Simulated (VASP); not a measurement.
# NaI (F-43m) in VASP: further runs

The runs below take NaI through G0W0 quasiparticle levels, with PBE.

Everything below comes from runs of VASP 6.6.1. Logs are shortened: lines on timing, memory, paths and dates and some standing lists are left out, and cuts for length are marked.

### 1 The cell of the first run

The structure is cubic, space group F-43m (No. 216). Conventional cell: a = 7.086 Å, b = 7.086 Å, c = 7.086 Å, α = 90.00°, β = 90.00°, γ = 90.00°. Na (site symmetry -43m) has 4 I at 3.07 Å within 4.0 Å. Within 4.0 Å of I (site symmetry -43m) lie 4 Na at 3.07 Å.

### 2 G0W0 quasiparticle levels, PBE

Input file POSCAR:

```
NaI
1.0
    0.0000000000      3.5431917333      3.5431917333
    3.5431917333      0.0000000000      3.5431917333
    3.5431917333      3.5431917333      0.0000000000
Na I
1 1
Direct
    0.0000000000      0.0000000000      0.0000000000
    0.2500000000      0.2500000000      0.2500000000
```

Input file INCAR.step1:

```
SYSTEM = NaI
PREC = Accurate
ENCUT = 500
EDIFF = 1E-8
ISMEAR = 0
SIGMA = 0.01
LREAL = .False.
LASPH = .True.
NELM = 100
ALGO = Normal
LWAVE = .True.
LCHARG = .False.
GGA = PE
```

Input file INCAR.step2:

```
SYSTEM = NaI
PREC = Accurate
ENCUT = 500
EDIFF = 1E-8
ISMEAR = 0
SIGMA = 0.01
LREAL = .False.
LASPH = .True.
NELM = 1
ALGO = Exact
LWAVE = .True.
LCHARG = .False.
GGA = PE
NBANDS = 495
LOPTICS = .True.
ISTART = 1
```

Input file INCAR.step3:

```
SYSTEM = NaI
PREC = Accurate
ENCUT = 500
EDIFF = 1E-8
ISMEAR = 0
SIGMA = 0.01
LREAL = .False.
LASPH = .True.
ALGO = EVGW0
LWAVE = .False.
LCHARG = .False.
GGA = PE
NELMGW = 1
NBANDS = 495
ENCUTGW = 180.0
NOMEGA = 96
PRECFOCK = Fast
ISTART = 1
NBANDSGW = 16
OMEGAMAX = 20
```

Input file KPOINTS:

```
Automatic mesh
0
Gamma
  4 4 4
  0 0 0
```

Potentials or basis: VASP PAW PBE potentials, release 64 (Na_sv_GW, I_GW).

Run with:

```bash
$ cat potpaw_PBE.64/Na_sv_GW/POTCAR potpaw_PBE.64/I_GW/POTCAR > POTCAR
$ cp INCAR.step1 INCAR
$ mpirun -np 1 vasp_std > vasp.out
$ cp INCAR.step2 INCAR
$ mpirun -np 1 vasp_std > vasp.out
$ cp INCAR.step3 INCAR
$ mpirun -np 1 vasp_std > vasp.out
```

OUTCAR:

```text
SYSTEM = NaI
   PREC = Accurate
   ENCUT = 500
   EDIFF = 1E-8
   ISMEAR = 0
   LREAL = .False.
   LASPH = .True.
   GGA = PE
   NELMGW = 1
   ENCUTGW = 180.0
   PRECFOCK = Fast
   ISTART = 1

 ion  position               nearest neighbor table
   1  0.000  0.000  0.000-   2 3.07   2 3.07   2 3.07   2 3.07
   2  0.250  0.250  0.250-   1 3.07   1 3.07   1 3.07   1 3.07

  LATTYP: Found a face centered cubic cell.
 ALAT       =     7.0863834666

  Lattice vectors:

 A1 = (   0.0000000000,   3.5431917333,   3.5431917333)
 A2 = (   3.5431917333,   0.0000000000,   3.5431917333)
 A3 = (   3.5431917333,   3.5431917333,   0.0000000000)

Analysis of symmetry for initial positions (statically):
=====================================================================
 Subroutine PRICEL returns:
 Original cell was already a primitive cell.

 Routine SETGRP: Setting up the symmetry group for a
 face centered cubic supercell.

 Subroutine GETGRP returns: Found 24 space group operations
 (whereof 24 operations were pure point group operations)
 out of a pool of 48 trial point group operations.

The static configuration has the point symmetry T_d .

Analysis of symmetry for dynamics (positions and initial velocities):
=====================================================================
 Subroutine PRICEL returns:
 Original cell was already a primitive cell.

 Routine SETGRP: Setting up the symmetry group for a
 face centered cubic supercell.

 Subroutine GETGRP returns: Found 24 space group operations
 (whereof 24 operations were pure point group operations)
 out of a pool of 48 trial point group operations.

The dynamic configuration has the point symmetry T_d .

 Subroutine INISYM returns: Found 24 space group operations
 (whereof 24 operations are pure point group operations),
 and found     1 'primitive' translations

----------------------------------------------------------------------------------------

                                     Primitive cell

  volume of cell :      88.9639

  direct lattice vectors                    reciprocal lattice vectors
     0.000000000  3.543191733  3.543191733    -0.141115705  0.141115705  0.141115705
     3.543191733  0.000000000  3.543191733     0.141115705 -0.141115705  0.141115705
     3.543191733  3.543191733  0.000000000     0.141115705  0.141115705 -0.141115705

  length of vectors
     5.010829803  5.010829803  5.010829803     0.244419571  0.244419571  0.244419571

  position of ions in fractional coordinates (direct lattice)
     0.000000000  0.000000000  0.000000000
     0.250000000  0.250000000  0.250000000

  ion indices of the primitive-cell ions
   primitive index   ion index
                 1           1
                 2           2

----------------------------------------------------------------------------------------

 KPOINTS: Automatic mesh

Automatic generation of k-mesh.
 Grid dimensions read from file:
 generate k-points for:    4    4    4

 Generating k-lattice:

  Cartesian coordinates                     Fractional coordinates (reciprocal lattice)
    -0.035278926  0.035278926  0.035278926     0.250000000  0.000000000  0.000000000
     0.035278926 -0.035278926  0.035278926     0.000000000  0.250000000  0.000000000
     0.035278926  0.035278926 -0.035278926     0.000000000  0.000000000  0.250000000

  Length of vectors
     0.061104893  0.061104893  0.061104893

  Shift w.r.t. Gamma in fractional coordinates (k-lattice)
     0.000000000  0.000000000  0.000000000

 Subroutine IBZKPT returns following result:
 ===========================================

 Found      8 irreducible k-points:

 Following reciprocal coordinates:
            Coordinates               Weight
  0.000000  0.000000  0.000000      1.000000
  0.250000  0.000000  0.000000      8.000000
  0.500000  0.000000  0.000000      4.000000
  0.250000  0.250000  0.000000      6.000000
  0.500000  0.250000  0.000000     24.000000
 -0.250000  0.250000  0.000000     12.000000
  0.500000  0.500000  0.000000      3.000000
 -0.250000  0.500000  0.250000      6.000000
   k-points           NKPTS =      8   k-points in BZ     NKDIM =     64   number of bands    NBANDS=    495
   number of dos      NEDOS =    301   number of ions     NIONS =      2
   total plane-waves  NPLWV =  64000
   dimension x,y,z NGX =    40 NGY =   40 NGZ =   40
   dimension x,y,z NGXF=    80 NGYF=   80 NGZF=   80
   ions per type =               1   1
   NGX,Y,Z   is equivalent  to a cutoff of  13.27, 13.27, 13.27 a.u.
   NGXF,Y,Z  is equivalent  to a cutoff of  26.54, 26.54, 26.54 a.u.
 SYSTEM =  NaI
   PREC   = accura    normal or accurate (medium, high low for compatibility)
   ISTART =      1    job   : 0-new  1-cont  2-samecut
   ICHARG =      0    charge: 1-file 2-atom 10-const
   ISPIN  =      1    spin polarized calculation?
   LNONCOLLINEAR =      F non collinear calculations
   LSORBIT =      F    spin-orbit coupling
   LASPH  =      T    aspherical Exc in radial PAW
   ENCUT  =  500.0 eV  36.75 Ry    6.06 a.u.   9.14  9.14  9.14*2*pi/ulx,y,z
   NELM   =     60;   NELMIN=  2; NELMDL=  0     # of ELM steps
   EDIFF  = 0.1E-07   stopping-criterion for ELM
   LREAL  =      F    real-space projection
   EDIFFG = 0.1E-06   stopping-criterion for IOM
   NSW    =      0    number of steps for IOM
   IBRION =     -1    ionic relax: 0-MD 1-quasi-New 2-CG
   NFREE  =      0    steps in history (QN), initial steepest desc. (CG)
   ISIF   =      0    stress and relaxation
   ISYM   =      3    0-nonsym 1-usesym 2-fastsym
   POTIM  = 0.5000    time-step for ionic-motion
   TEBEG  =    0.0;   TEEND  =   0.0 temperature during run
   PSTRESS=    0.0 pullay stress
   NELECT =      16.0000    total number of electrons
   NUPDOWN=      -1.0000    fix difference up-down
   EMIN   =  10.00;   EMAX   =-10.00  energy-range for DOS
   EFERMI =   0.00;   METHOD = LEGACY
   ISMEAR =     0;   SIGMA  =   0.01  broadening in eV -4-tet -1-fermi 0-gaus
   EFERMI_NEDOS =   21; number of points for ismear=-14 and -15
   IALGO  =     38    algorithm
   IMIX   =      4    mixing-type and parameters
     AMIX     =   0.40;   BMIX     =  1.00
     AMIX_MAG =   1.60;   BMIX_MAG =  1.00
  volume/ion in A,a.u.               =      44.48       300.18
  Fermi-wavevector in a.u.,A,eV,Ry     =   0.924081  1.746260 11.618371  0.853926
  Thomas-Fermi vector in A             =   2.049788
   LORBIT       =      0    0 simple, 1 ext, 2 COOP (PROOUT), +10 PAW based schemes
   GGA     = PE    functional components
   LHFCALC =     T    Hartree Fock is set to
   PRECFOCK=fast      Normal, Fast or Accurate (Low or Medium for compatibility)
   ENCUT4O =  -1.0   cutoff for four orbital integrals eV
   NKREDX  =     1    reduce k-point grid by
   NKREDY  =     1    reduce k-point grid by
   NKREDZ  =     1    reduce k-point grid by
   AEXX    =    1.0000 exact exchange contribution
   HFSCREEN=    0.0000 screening length (either q_TF or 0.3 A-1)
   HFSCREENC=   0.0000 screening length for correlation (either q_TF or 0.3 A-1)
   ENCUTFOCK=  -1.0 apply spherical cutoff to Coloumb kernel
   IVDW    =     0    specifies the selected vdW correction
   LEPSILON=     F    determine dielectric tensor
   LRPA    =     F    only Hartree local field effects (RPA)
   LRPAFORCE           =     F    calculate RPA forces
   ENCUTGW             = 180.0    cutoff for response function in eV
   ENCUTGWSOFT         = 144.0    soft cutoff for Coulomb kernel in GW response function in eV
   ENCUTLF             =  -1.0    cutoff for local field effects
   NELMGW              =     1    number of iterations in solving QP/BSE equation
   NELMHF              =     1    number of iterations in the inner HF iteration
   NKREDLFX            =     1    NKREDLFY  =   1   NKREDLFZ  =   1
 non-spin polarized calculation
 Gauss-broadening in eV      SIGMA  =   0.01
  energy-cutoff  :      500.00
  volume of cell :       88.96
 maximum number of plane-waves:      2276
 NGX is ok and might be reduce to    40
   NGX = 19   NGY = 19   NGZ = 19
 maximum number of plane-waves:       531

 QP shifts <psi_nk| G(iteration)W_0 |psi_nk>: iteration 1
 for sc-GW calculations column KS-energies equals QP-energies in previous step
 and V_xc(KS)=  KS-energies - (<T + V_ion + V_H > + <T+V_H+V_ion>^1  + <V_x>^1)

 k-point   1 :       0.0000    0.0000    0.0000
  band No.  KS-energies  QP-energies   sigma(KS)   V_xc(KS)     V^pw_x(r,r')   Z            occupation Imag(sigma)

      1     -51.2744     -59.7563     -40.4682     -29.2787     -49.1393       0.7580       2.0000       0.2840
      2     -23.2165     -28.5219     -35.2057     -28.3044     -41.3341       0.7688       2.0000       0.0667
      3     -23.2165     -28.5219     -35.2057     -28.3044     -41.3341       0.7688       2.0000       0.0667
      4     -23.2165     -28.5219     -35.2057     -28.3044     -41.3341       0.7688       2.0000       0.0667
      5     -11.5634     -13.2272     -14.1520     -12.1030     -18.9767       0.8120       2.0000       1.3122
      6      -1.1311      -3.0331     -13.3959     -10.9849     -14.1775       0.7889       2.0000       0.0305
[... 8 lines left out ...]
     15       9.8561      10.4782      -5.3307      -6.1296      -1.7724       0.7786       0.0000      -0.1261
     16      10.4458      10.7597      -4.6877      -5.0882      -1.1862       0.7837       0.0000      -0.1811

 k-point   2 :       0.2500    0.0000    0.0000
  band No.  KS-energies  QP-energies   sigma(KS)   V_xc(KS)     V^pw_x(r,r')   Z            occupation Imag(sigma)

      1     -51.2744     -59.7784     -40.4682     -29.2787     -49.1393       0.7600       2.0000       0.2839
      2     -23.2171     -28.5184     -35.2031     -28.3018     -41.3314       0.7682       2.0000       0.0675
      3     -23.2171     -28.5184     -35.2031     -28.3018     -41.3314       0.7682       2.0000       0.0675
      4     -23.2171     -28.5184     -35.2031     -28.3018     -41.3314       0.7682       2.0000       0.0675
      5     -11.5002     -13.2275     -14.2170     -12.1874     -19.0187       0.8511       2.0000       1.3244
      6      -1.8327      -3.7769     -12.5682     -10.0828     -13.4971       0.7822       2.0000       0.0368
[... 8 lines left out ...]
     15       9.2704       9.6175      -4.4934      -4.9336      -1.2049       0.7882       0.0000      -0.1152
     16      11.9131      12.6005      -5.9543      -6.8262      -2.1339       0.7884       0.0000      -0.2464

 k-point   3 :       0.5000    0.0000    0.0000
  band No.  KS-energies  QP-energies   sigma(KS)   V_xc(KS)     V^pw_x(r,r')   Z            occupation Imag(sigma)

      1     -51.2745     -59.7031     -40.4679     -29.2787     -49.1390       0.7533       2.0000       0.2838
      2     -23.2193     -28.4672     -35.1934     -28.2919     -41.3210       0.7604       2.0000       0.0708
      3     -23.2170     -28.5208     -35.2027     -28.3029     -41.3309       0.7687       2.0000       0.0670
      4     -23.2170     -28.5208     -35.2027     -28.3029     -41.3309       0.7687       2.0000       0.0670
      5     -11.4349     -13.1860     -14.2805     -12.2773     -19.0635       0.8741       2.0000       1.3273
      6      -2.3518      -4.3537     -12.2265      -9.6405     -13.3193       0.7741       2.0000       0.0464
[... 8 lines left out ...]
     15      10.1908      11.1351      -6.8110      -8.0085      -3.2448       0.7886       0.0000      -0.1089
     16      10.8940      11.4331      -5.6480      -6.3495      -1.8509       0.7686       0.0000      -0.1912

 k-point   4 :       0.2500    0.2500    0.0000
  band No.  KS-energies  QP-energies   sigma(KS)   V_xc(KS)     V^pw_x(r,r')   Z            occupation Imag(sigma)

      1     -51.2745     -59.6987     -40.4681     -29.2787     -49.1392       0.7529       2.0000       0.2839
      2     -23.2174     -28.5090     -35.2017     -28.3009     -41.3298       0.7668       2.0000       0.0678
      3     -23.2174     -28.5090     -35.2017     -28.3009     -41.3298       0.7668       2.0000       0.0678
      4     -23.2174     -28.5090     -35.2017     -28.3009     -41.3298       0.7668       2.0000       0.0678
      5     -11.4794     -13.2076     -14.2371     -12.2150     -19.0324       0.8547       2.0000       1.3275
      6      -1.8119      -3.7487     -12.5869     -10.1136     -13.5013       0.7831       2.0000       0.0365
[... 8 lines left out ...]
     15      11.5818      12.0162      -5.0685      -5.6181      -1.4346       0.7905       0.0000      -0.2447
     16      11.5818      12.0162      -5.0685      -5.6181      -1.4346       0.7905       0.0000      -0.2447
[... 24 lines left out ...]
      1     -51.2745     -59.7212     -40.4681     -29.2787     -49.1392       0.7549       2.0000       0.2838
      2     -23.2177     -28.5061     -35.2002     -28.2992     -41.3282       0.7663       2.0000       0.0683
      3     -23.2177     -28.5061     -35.2002     -28.2992     -41.3282       0.7663       2.0000       0.0683
      4     -23.2177     -28.5061     -35.2002     -28.2992     -41.3282       0.7663       2.0000       0.0683
      5     -11.4357     -13.1963     -14.2766     -12.2750     -19.0624       0.8796       2.0000       1.3308
      6      -2.0561      -4.0323     -12.4361      -9.9086     -13.4343       0.7819       2.0000       0.0403
[... 8 lines left out ...]
     15      10.7428      11.5092      -6.4878      -7.4775      -2.7522       0.7743       0.0000      -0.1605
     16      11.2352      11.7944      -5.5513      -6.2581      -1.9686       0.7912       0.0000      -0.2025

 k-point   7 :       0.5000    0.5000    0.0000
  band No.  KS-energies  QP-energies   sigma(KS)   V_xc(KS)     V^pw_x(r,r')   Z            occupation Imag(sigma)

      1     -51.2745     -59.7633     -40.4675     -29.2787     -49.1386       0.7587       2.0000       0.2838
      2     -23.2181     -28.4664     -35.1974     -28.2975     -41.3253       0.7606       2.0000       0.0687
      3     -23.2181     -28.4664     -35.1974     -28.2975     -41.3253       0.7606       2.0000       0.0687
      4     -23.2181     -28.4664     -35.1974     -28.2975     -41.3253       0.7606       2.0000       0.0687
      5     -11.3931     -13.2038     -14.3167     -12.3328     -19.0910       0.9127       2.0000       1.3315
      6      -2.2610      -4.2513     -12.3734      -9.8073     -13.4341       0.7756       2.0000       0.0447
[... 8 lines left out ...]
     15      10.7438      11.7685      -7.3617      -8.6782      -3.6186       0.7784       0.0000      -0.1307
     16      10.7438      11.7685      -7.3617      -8.6782      -3.6186       0.7784       0.0000      -0.1307

 k-point   8 :      -0.2500    0.5000    0.2500
  band No.  KS-energies  QP-energies   sigma(KS)   V_xc(KS)     V^pw_x(r,r')   Z            occupation Imag(sigma)

      1     -51.2744     -59.7848     -40.4676     -29.2788     -49.1387       0.7606       2.0000       0.2838
      2     -23.2180     -28.4735     -35.1983     -28.2976     -41.3262       0.7616       2.0000       0.0688
      3     -23.2180     -28.4735     -35.1983     -28.2976     -41.3262       0.7616       2.0000       0.0688
      4     -23.2180     -28.4735     -35.1983     -28.2976     -41.3262       0.7616       2.0000       0.0688
      5     -11.3927     -13.1983     -14.3129     -12.3338     -19.0917       0.9124       2.0000       1.3326
      6      -1.9945      -3.9554     -12.6253     -10.1163     -13.6059       0.7815       2.0000       0.0399
[... 8 lines left out ...]
     15      10.7345      11.7899      -7.5045      -8.8604      -3.7365       0.7784       0.0000      -0.1318
     16      10.7619      11.7200      -6.5990      -7.8129      -2.9115       0.7893       0.0000      -0.1632
```

Wall time 13 min (1 thread of Intel Xeon 6975P-C (Granite Rapids), shared host); peak memory 2.2 GiB.

What came out:

| Item | Value |
| --- | --- |
| Quasiparticle gap | 6.24 eV |
| Least direct quasiparticle gap | 6.24 eV |
| Band gap of the starting levels on the mesh | 3.82 eV |
| Least direct gap of the starting levels on the mesh | 3.82 eV |

Caveat: the k points lie up to 0.38 Å⁻¹ apart; bands, screening cutoff and mesh are small and nothing is extrapolated, so the quasiparticle values aren't converged; the structure was generated, so it needn't be the stable form of NaI; spin-orbit coupling is left out, which moves the levels of the heavy elements.

(Continued in part 2 of 2.)
